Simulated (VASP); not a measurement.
# Cr (Im-3m) in VASP: further runs

Runs on Cr. Level: LDA. Tasks: single point, relaxation of cell and atoms.

Program: VASP 6.6.1. These are calculated values, not measurements. Logs are shortened: lines on timing, memory, paths and dates and some standing lists are left out, and cuts for length are marked.

### 1 The cell of the first run

The structure is cubic, space group Im-3m (No. 229). The conventional cell has a = 2.790 Å, b = 2.790 Å, c = 2.790 Å, α = 90.00°, β = 90.00°, γ = 90.00°. Cr (site symmetry m-3m) has 14 Cr at 2.42 to 2.79 Å within 3.2 Å.

### 2 Single point, LDA

INCAR

```
ALGO = Fast
EDIFF = 1E-6
ENCUT = 520
ISIF = 2
ISMEAR = 0
LASPH = T
LCHARG = F
LREAL = F
LWAVE = F
NBANDS = 12
NELM = 80
PREC = Accurate
SIGMA = 0.1
```

KPOINTS

```
k-points
0
Gamma
  10 10 10
```

POSCAR

```
Cr
1.0
   -1.3950595363      1.3950595363      1.3950595363
    1.3950595363     -1.3950595363      1.3950595363
    1.3950595363      1.3950595363     -1.3950595363
Cr
1
Direct
    0.0000000000      0.0000000000      0.0000000000
```

Potentials or basis: VASP PAW LDA potentials, release 64 (Cr_pv).

Launch:

```
cat potpaw_LDA.64/Cr_pv/POTCAR > POTCAR
mpirun -np 1 vasp_std > vasp.out
```

OUTCAR:

```text
EDIFF = 1E-6
   ENCUT = 520
   ISIF = 2
   ISMEAR = 0
   LASPH = T
   LREAL = F
   NELM = 80
   PREC = Accurate

 ion  position               nearest neighbor table
   1  0.000  0.000  0.000-

  LATTYP: Found a body centered cubic cell.
 ALAT       =     2.7901190726

  Lattice vectors:

 A1 = (  -1.3950595363,   1.3950595363,   1.3950595363)
 A2 = (   1.3950595363,  -1.3950595363,   1.3950595363)
 A3 = (   1.3950595363,   1.3950595363,  -1.3950595363)

Analysis of symmetry for initial positions (statically):
=====================================================================
 Subroutine PRICEL returns:
 Original cell was already a primitive cell.

 Routine SETGRP: Setting up the symmetry group for a
 body centered cubic supercell.

 Subroutine GETGRP returns: Found 48 space group operations
 (whereof 48 operations were pure point group operations)
 out of a pool of 48 trial point group operations.

The static configuration has the point symmetry O_h .

Analysis of symmetry for dynamics (positions and initial velocities):
=====================================================================
 Subroutine PRICEL returns:
 Original cell was already a primitive cell.

 Routine SETGRP: Setting up the symmetry group for a
 body centered cubic supercell.

 Subroutine GETGRP returns: Found 48 space group operations
 (whereof 48 operations were pure point group operations)
 out of a pool of 48 trial point group operations.

The dynamic configuration has the point symmetry O_h .

 Subroutine INISYM returns: Found 48 space group operations
 (whereof 48 operations are pure point group operations),
 and found     1 'primitive' translations

----------------------------------------------------------------------------------------

                                     Primitive cell

  volume of cell :      10.8602

  direct lattice vectors                    reciprocal lattice vectors
    -1.395059536  1.395059536  1.395059536     0.000000000  0.358407643  0.358407643
     1.395059536 -1.395059536  1.395059536     0.358407643  0.000000000  0.358407643
     1.395059536  1.395059536 -1.395059536     0.358407643  0.358407643  0.000000000

  length of vectors
     2.416313996  2.416313996  2.416313996     0.506864949  0.506864949  0.506864949

  position of ions in fractional coordinates (direct lattice)
     0.000000000  0.000000000  0.000000000

  ion indices of the primitive-cell ions
   primitive index   ion index
                 1           1

----------------------------------------------------------------------------------------

 KPOINTS: k-points

Automatic generation of k-mesh.
 Grid dimensions read from file:
 generate k-points for:   10   10   10

 Generating k-lattice:

  Cartesian coordinates                     Fractional coordinates (reciprocal lattice)
     0.000000000  0.035840764  0.035840764     0.100000000  0.000000000  0.000000000
     0.035840764  0.000000000  0.035840764     0.000000000  0.100000000  0.000000000
     0.035840764  0.035840764  0.000000000     0.000000000  0.000000000  0.100000000

  Length of vectors
     0.050686495  0.050686495  0.050686495

  Shift w.r.t. Gamma in fractional coordinates (k-lattice)
     0.000000000  0.000000000  0.000000000

 Subroutine IBZKPT returns following result:
 ===========================================

 Found     47 irreducible k-points:

 Following reciprocal coordinates:
            Coordinates               Weight
  0.000000  0.000000  0.000000      1.000000
  0.100000  0.000000  0.000000     12.000000
  0.200000  0.000000  0.000000     12.000000
  0.300000  0.000000  0.000000     12.000000
  0.400000  0.000000  0.000000     12.000000
  0.500000  0.000000  0.000000      6.000000
[... 16 lines left out ...]
  0.300000  0.300000  0.100000      8.000000
 -0.300000  0.300000  0.100000     24.000000
 [... further k-points ...]
   k-points           NKPTS =     47   k-points in BZ     NKDIM =     47   number of bands    NBANDS=     12
   number of dos      NEDOS =    301   number of ions     NIONS =      1
   total plane-waves  NPLWV =   5832
   dimension x,y,z NGX =    18 NGY =   18 NGZ =   18
   dimension x,y,z NGXF=    36 NGYF=   36 NGZF=   36
   ions per type =               1
   NGX,Y,Z   is equivalent  to a cutoff of  12.38, 12.38, 12.38 a.u.
   NGXF,Y,Z  is equivalent  to a cutoff of  24.77, 24.77, 24.77 a.u.
 SYSTEM =  unknown system
   PREC   = accura    normal or accurate (medium, high low for compatibility)
   ISTART =      0    job   : 0-new  1-cont  2-samecut
   ICHARG =      2    charge: 1-file 2-atom 10-const
   ISPIN  =      1    spin polarized calculation?
   LNONCOLLINEAR =      F non collinear calculations
   LSORBIT =      F    spin-orbit coupling
   LASPH  =      T    aspherical Exc in radial PAW
   ENCUT  =  520.0 eV  38.22 Ry    6.18 a.u.   4.49  4.49  4.49*2*pi/ulx,y,z
   NELM   =     80;   NELMIN=  2; NELMDL= -5     # of ELM steps
   EDIFF  = 0.1E-05   stopping-criterion for ELM
   LREAL  =      F    real-space projection
   EDIFFG = 0.1E-04   stopping-criterion for IOM
   NSW    =      0    number of steps for IOM
   IBRION =     -1    ionic relax: 0-MD 1-quasi-New 2-CG
   NFREE  =      0    steps in history (QN), initial steepest desc. (CG)
   ISIF   =      2    stress and relaxation
   ISYM   =      2    0-nonsym 1-usesym 2-fastsym
   POTIM  = 0.5000    time-step for ionic-motion
   TEBEG  =    0.0;   TEEND  =   0.0 temperature during run
   PSTRESS=    0.0 pullay stress
   NELECT =      12.0000    total number of electrons
   NUPDOWN=      -1.0000    fix difference up-down
   EMIN   =  10.00;   EMAX   =-10.00  energy-range for DOS
   EFERMI =   0.00;   METHOD = LEGACY
   ISMEAR =     0;   SIGMA  =   0.10  broadening in eV -4-tet -1-fermi 0-gaus
   EFERMI_NEDOS =   21; number of points for ismear=-14 and -15
   IALGO  =     68    algorithm
   IMIX   =      4    mixing-type and parameters
     AMIX     =   0.40;   BMIX     =  1.00
     AMIX_MAG =   1.60;   BMIX_MAG =  1.00
  volume/ion in A,a.u.               =      10.86        73.29
  Fermi-wavevector in a.u.,A,eV,Ry     =   1.692476  3.198316 38.973546  2.864475
  Thomas-Fermi vector in A             =   2.774056
   LORBIT       =      0    0 simple, 1 ext, 2 COOP (PROOUT), +10 PAW based schemes
   GGA     = CA    functional components
   LHFCALC =     F    Hartree Fock is set to
   AEXX    =    0.0000 exact exchange contribution
   IVDW    =     0    specifies the selected vdW correction
   LEPSILON=     F    determine dielectric tensor
   LRPA    =     F    only Hartree local field effects (RPA)
 non-spin polarized calculation
 RMM-DIIS sequential band-by-band and
 Gauss-broadening in eV      SIGMA  =   0.10
  energy-cutoff  :      520.00
  volume of cell :       10.86
 maximum number of plane-waves:       321
 NGX is ok and might be reduce to    18
   NGX =  9   NGY =  9   NGZ =  9

 number of electron      12.0000011 magnetization

 Free energy of the ion-electron system (eV)
  ---------------------------------------------------
  ext. energy  EPLUGINS =         0.00000000
  ---------------------------------------------------
  free energy    TOTEN  =       -10.62017916 eV

  energy without entropy =      -10.61558953  energy(sigma->0) =      -10.61788435

 E-fermi :  11.7472     XC(G=0): -14.3689

 val. band max:       11.6866452036   @ k =   0.1000   0.1000   0.0000
 cond. band min:      11.7889203349   @ k =  -0.2000   0.2000   0.1000
 fundamental gap:      0.1022751314
 Fermi energy:        11.7471899437

 k-point     1 :       0.0000    0.0000    0.0000
  band No.  band energies     occupation
      1     -30.5582      2.00000
      2     -30.5582      2.00000
      3     -30.5582      2.00000
      4       3.7060      2.00000
      5      10.6869      2.00000
      6      10.6869      2.00000
      7      10.6869      2.00000
      8      12.8636      0.00000
      9      12.8636      0.00000
     10      17.0670      0.00000
     11      34.5150      0.00000
     12      34.5150      0.00000

 k-point     2 :       0.1000    0.0000    0.0000
  band No.  band energies     occupation
      1     -30.6730      2.00000
      2     -30.5928      2.00000
      3     -30.5590      2.00000
      4       4.1645      2.00000
      5      10.5050      2.00000
      6      10.6475      2.00000
      7      11.0098      2.00000
      8      12.6766      0.00000
      9      12.8776      0.00000
     10      17.0670      0.00000
     11      33.6351      0.00000
     12      34.3746      0.00000

 k-point     3 :       0.2000    0.0000    0.0000
  band No.  band energies     occupation
      1     -30.9678      2.00000
      2     -30.6827      2.00000
      3     -30.5614      2.00000
      4       5.3759      2.00000
      5      10.0526      2.00000
      6      10.4437      2.00000
      7      11.9077      0.02319
      8      12.4833      0.00000
      9      12.9348      0.00000
     10      17.0668      0.00000
     11      31.0986      0.00000
     12      33.2586      0.00000
[... 286 lines left out ...]
 k-point    23 :       0.3000    0.3000    0.1000
  band No.  band energies     occupation
      1     -31.2797      2.00000
      2     -31.2797      2.00000
      3     -30.8003      2.00000
      4       8.5502      2.00000
      5       9.5281      2.00000
      6       9.5281      2.00000
      7      13.2417      0.00000
      8      13.2417      0.00000
      9      17.0646      0.00000
     10      21.2639      0.00000
     11      21.2639      0.00000
     12      23.8287      0.00000

 k-point    24 :      -0.3000    0.3000    0.1000
  band No.  band energies     occupation
      1     -31.3045      2.00000
      2     -30.8315      2.00000
      3     -30.6470      2.00000
      4       6.9859      2.00000
      5       9.8705      2.00000
      6      10.2187      2.00000
      7      12.1218      0.00000
      8      13.0728      0.00000
      9      13.6086      0.00000
     10      17.0667      0.00000
     11      27.7793      0.00000
     12      31.3594      0.00000

 [... further k-points ...]

------------------------ aborting loop because EDIFF is reached ----------------------------------------

  FORCE on cell =-STRESS in cart. coord.  units (eV):
  Direction    XX          YY          ZZ          XY          YZ          ZX
  --------------------------------------------------------------------------------------
  -------------------------------------------------------------------------------------
  Total       -0.0024734     -0.0024734     -0.0024734      0.0000000      0.0000000     -0.0000000
  in kB       -0.3648974     -0.3648974     -0.3648974      0.0000000      0.0000000     -0.0000000
  external PRESSURE =      -0.3648974 kB  Pullay stress =       0.0000000 kB

 VOLUME and BASIS-vectors are now :
 -----------------------------------------------------------------------------
  energy-cutoff  :      520.00
  volume of cell :       10.86
      direct lattice vectors                 reciprocal lattice vectors
    -1.395059536  1.395059536  1.395059536     0.000000000  0.358407643  0.358407643
     1.395059536 -1.395059536  1.395059536     0.358407643  0.000000000  0.358407643
     1.395059536  1.395059536 -1.395059536     0.358407643  0.358407643  0.000000000

 POSITION                                       TOTAL-FORCE (eV/Angst)
 -----------------------------------------------------------------------------------
      0.00000      0.00000      0.00000         0.000000     -0.000000     -0.000000
 -----------------------------------------------------------------------------------
    total drift:                                0.000000      0.000000      0.000000

  FREE ENERGIE OF THE ION-ELECTRON SYSTEM (eV)
  ---------------------------------------------------
  free  energy   TOTEN  =       -10.6201791644 eV

  energy  without entropy=      -10.6155895336  energy(sigma->0) =      -10.61788435
```

Wall time 5.2 s (1 thread of Intel Xeon Platinum 8259CL at 2.50GHz (Skylake/Cascade Lake), shared host); peak memory 0.11 GiB.

What came out:

* Free energy: -10.6202 eV
* Pressure: 0.0 GPa
* Band gap on the k mesh: zero (band 6 reaches 14.38 eV, above the bottom of band 7 at 10.69 eV)

Levels at points of the mesh, in eV from the Fermi level:
| k point | band 3 | band 4 | band 5 | band 6 | band 7 | band 8 | band 9 | band 10 |
| --- | --- | --- | --- | --- | --- | --- | --- | --- |
| (0.00, 0.00, 0.00) | -42.31 | -8.04 | -1.06 | -1.06 | -1.06 | 1.12 | 1.12 | 5.32 |
| (0.50, 0.00, 0.00) | -42.32 | -4.81 | -2.75 | 1.15 | 1.34 | 1.50 | 3.07 | 5.32 |
| (0.50, 0.50, 0.50) | -43.08 | -4.80 | -4.80 | 2.63 | 2.63 | 2.63 | 5.32 | 11.15 |

Caveat: the run has no spin polarisation. Spin polarisation is off, so any magnetic state and its effect on volume and gap are missing.

### 3 Single point, LDA, collinear spin, ferromagnetic start

This run uses another cell than the first one, of 11.99 Å³/atom, 1.104 times its volume.

INCAR

```
ALGO = Normal
EDIFF = 1E-6
ENCUT = 520
ISIF = 2
ISMEAR = 0
ISPIN = 2
LASPH = True
LCHARG = False
LMAXMIX = 4
LORBIT = 11
LREAL = False
LWAVE = False
MAGMOM = 3
NBANDS = 16
NELM = 150
PREC = Accurate
SIGMA = 0.1
```

KPOINTS

```
k-points
0
Gamma
  8 8 8
```

POSCAR

```
Cr
1.0
   -1.4419500000      1.4419500000      1.4419500000
    1.4419500000     -1.4419500000      1.4419500000
    1.4419500000      1.4419500000     -1.4419500000
Cr
1
Direct
    0.0000000000      0.0000000000      0.0000000000
```

Potentials or basis: VASP PAW LDA potentials, release 64 (Cr_pv).

Launch:

```
cat potpaw_LDA.64/Cr_pv/POTCAR > POTCAR
mpirun -np 1 vasp_std > vasp.out
```

Wall time 9.2 s (1 thread of Intel Xeon Platinum 8259CL at 2.50GHz (Skylake/Cascade Lake), shared host); peak memory 0.12 GiB.

Results (log left out):

* Free energy: -10.5298 eV
* Pressure: -24.1 GPa
* Band gap on the k mesh: zero (filled and empty bands overlap)
* Net moment: 0.00 μB per cell
* Valence electrons inside the program's atomic spheres: Cr 10.98

Levels at points of the mesh, in eV from the Fermi level:
Spin up:
| k point | band 3 | band 4 | band 5 | band 6 | band 7 | band 8 | band 9 | band 10 |
| --- | --- | --- | --- | --- | --- | --- | --- | --- |
| (0.00, 0.00, 0.00) | -42.24 | -7.47 | -0.72 | -0.72 | -0.72 | 1.18 | 1.18 | 5.45 |
| (0.50, 0.00, 0.00) | -42.24 | -4.08 | -2.18 | 1.19 | 1.30 | 1.49 | 2.86 | 5.44 |
| (0.50, 0.50, 0.50) | -42.82 | -3.96 | -3.96 | 2.49 | 2.49 | 2.49 | 5.44 | 10.46 |
Spin down:
```
           k point  band 3  band 4  band 5  band 6  band 7  band 8  band 9  band 10
(0.00, 0.00, 0.00)  -42.24   -7.47   -0.72   -0.72   -0.72    1.18    1.18     5.45
(0.50, 0.00, 0.00)  -42.24   -4.08   -2.18    1.19    1.30    1.49    2.86     5.44
(0.50, 0.50, 0.50)  -42.82   -3.96   -3.96    2.49    2.49    2.49    5.44    10.46
```

Caveat: the k points lie up to 0.39 Å⁻¹ apart; the starting moments collapsed, and a magnetic state may lie lower.

### 4 Relaxation of cell and atoms, LDA

This run uses another cell than the first one, of 11.99 Å³/atom, 1.104 times its volume.

INCAR

```
PREC = Accurate
ENCUT = 600
EDIFF = 1E-6
ISMEAR = 0
SIGMA = 0.1
LREAL = F
LASPH = T
NELM = 80
ALGO = Normal
ISIF = 3
LWAVE = F
LCHARG = F
IBRION = 2
NSW = 100
EDIFFG = -0.05
```

KPOINTS

```
regular mesh
0
Gamma
  10 10 10
```

POSCAR is that of step 3.

Launch:

```
cat potpaw_LDA.64/Cr_pv/POTCAR > POTCAR
mpirun -np 1 vasp_std > vasp.out
```

Run time: 13 s. Hardware: 1 thread of Intel Xeon Platinum 8259CL at 2.50GHz (Skylake/Cascade Lake), shared host; peak memory 0.12 GiB.

It converged, with:

```yaml
Free_energy: -10.6212 eV
Relaxed_volume: 10.87 Å³/atom
Relaxed_cell: a = 2.417 Å, b = 2.417 Å, c = 2.417 Å, α = 109.47°, β = 109.47°, γ = 109.47°
Space_group_after_relaxing_to_0.05_Å: Im-3m (No. 229)
Energy_gained_by_relaxing: 94.3 meV/atom
Ionic_steps: 4
Pressure_after_relaxing: -0.3 GPa
Band_gap_on_the_k_mesh: zero (band 6 reaches 14.37 eV, above the bottom of band 7 at 10.68 eV)
```

The path:
| step | energy change (eV) | largest force (eV/Å) | pressure (GPa) | volume (Å³) |
| --- | --- | --- | --- | --- |
| 1 | 0.0000 | 0.0000 | -24.26 | 11.99 |
| 2 | 0.2597 | 0.0000 | 75.14 | 9.11 |
| 3 | -0.0940 | 0.0000 | -1.71 | 10.92 |
| 4 | -0.0943 | 0.0000 | -0.29 | 10.87 |

Final structure:
```
CELL_PARAMETERS angstrom
-1.39528 1.39528 1.39528
1.39528 -1.39528 1.39528
1.39528 1.39528 -1.39528
ATOMIC_POSITIONS crystal
Cr 0.00000 0.00000 0.00000
```

Levels at points of the mesh, in eV from the Fermi level:
| k point | band 2 | band 3 | band 4 | band 5 | band 6 | band 7 | band 8 | band 9 | band 10 |
| --- | --- | --- | --- | --- | --- | --- | --- | --- | --- |
| (0.00, 0.00, 0.00) | -42.31 | -42.31 | -8.04 | -1.06 | -1.06 | -1.06 | 1.12 | 1.12 | 5.32 |
| (0.50, 0.00, 0.00) | -42.66 | -42.32 | -4.80 | -2.75 | 1.15 | 1.33 | 1.49 | 3.06 | 5.32 |
| (0.50, 0.50, 0.50) | -43.08 | -43.08 | -4.80 | -4.80 | 2.63 | 2.63 | 2.63 | 5.32 | 11.14 |

Caveat: the run has no spin polarisation. LDA usually gives volumes a few per cent too small.

### 5 Single point, LDA

INCAR

```
SYSTEM = Cr
PREC = Accurate
ENCUT = 520
EDIFF = 1E-7
ISMEAR = 0
SIGMA = 0.1
LREAL = .False.
LASPH = .True.
NELM = 80
ALGO = Normal
ISIF = 2
LWAVE = .False.
LCHARG = .True.
GGA = CA
LELF = .True.
LVHAR = .True.
NBANDS = 12
```

KPOINTS

```
Automatic mesh
0
Gamma
  20 20 20
  0 0 0
```

POSCAR

```
Cr
1.0
   -1.3941575143      1.3941575143      1.3941575143
    1.3941575143     -1.3941575143      1.3941575143
    1.3941575143      1.3941575143     -1.3941575143
Cr
1
Direct
    0.0000000000      0.0000000000      0.0000000000
```

Launch:

```
cat potpaw_LDA.64/Cr_pv/POTCAR > POTCAR
mpirun -np 1 vasp_std > vasp.out
```

It took 21 s on 1 thread of Intel Xeon Platinum 8259CL at 2.50GHz (Skylake/Cascade Lake), shared host; peak memory 0.14 GiB.

The run converged. Its results:

```yaml
Free_energy: -10.6321 eV
Pressure: 0.1 GPa
Band_gap_on_the_k_mesh: zero (band 6 reaches 14.43 eV, above the bottom of band 7 at 10.72 eV)
```

Levels at points of the mesh, in eV from the Fermi level:
```csv
k point,band 4,band 5,band 6,band 7,band 8,band 9
"(0.00, 0.00, 0.00)",-8.02,-1.02,-1.02,-1.02,1.16,1.16
"(0.50, 0.00, 0.00)",-4.78,-2.72,1.19,1.37,1.54,3.12
"(0.50, 0.50, 0.50)",-4.78,-4.78,2.68,2.68,2.68,5.37
```

Caveat: the run has no spin polarisation.

(Part 1 of 2 ends here.)
